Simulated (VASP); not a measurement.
Input of a VASP 6.6.1 run:

The input INCAR:

```
PREC = Accurate
ENCUT = 520
EDIFF = 1E-6
ISMEAR = -1
SIGMA = 0.15
LREAL = False
LASPH = True
NELM = 100
ALGO = Normal
ISIF = 2
LWAVE = False
LCHARG = False
GGA = CA
NBANDS = 53
```

KPOINTS

```
regular mesh
0
Gamma
  12 12 12
```

File POSCAR:

```
Ti2O3
1.0
    2.4924996653      1.4390453528      4.6076152342
   -2.4924996653      1.4390453528      4.6076152342
    0.0000000000     -2.8780907055      4.6076152343
Ti O
4 6
Direct
    0.8459804508      0.8459804508      0.8459804508
    0.6540195492      0.6540195492      0.6540195492
    0.1540195492      0.1540195492      0.1540195492
    0.3459804508      0.3459804508      0.3459804508
    0.0614215213      0.4385784787      0.7500000000
    0.7500000000      0.0614215213      0.4385784787
    0.4385784787      0.7500000000      0.0614215213
    0.9385784787      0.5614215213      0.2500000000
    0.2500000000      0.9385784787      0.5614215213
    0.5614215213      0.2500000000      0.9385784787
```

Potentials or basis: VASP PAW LDA potentials, release 64 (Ti_sv, O).

The run is started by

```console
$ cat potpaw_LDA.64/Ti_sv/POTCAR potpaw_LDA.64/O/POTCAR > POTCAR
$ mpirun -np 1 vasp_std > vasp.out
```

(1) What does it give for the pressure?

(2) What does it give for the largest force?

Answers

(1) 1.3 GPa.

(2) 0.026 eV/Å.

Cost: the LDA single point behind this (10 atoms in its input) took 36 min of wall time on one MPI rank of Intel Xeon 8259CL. The host was shared with other jobs, which can slow a run.
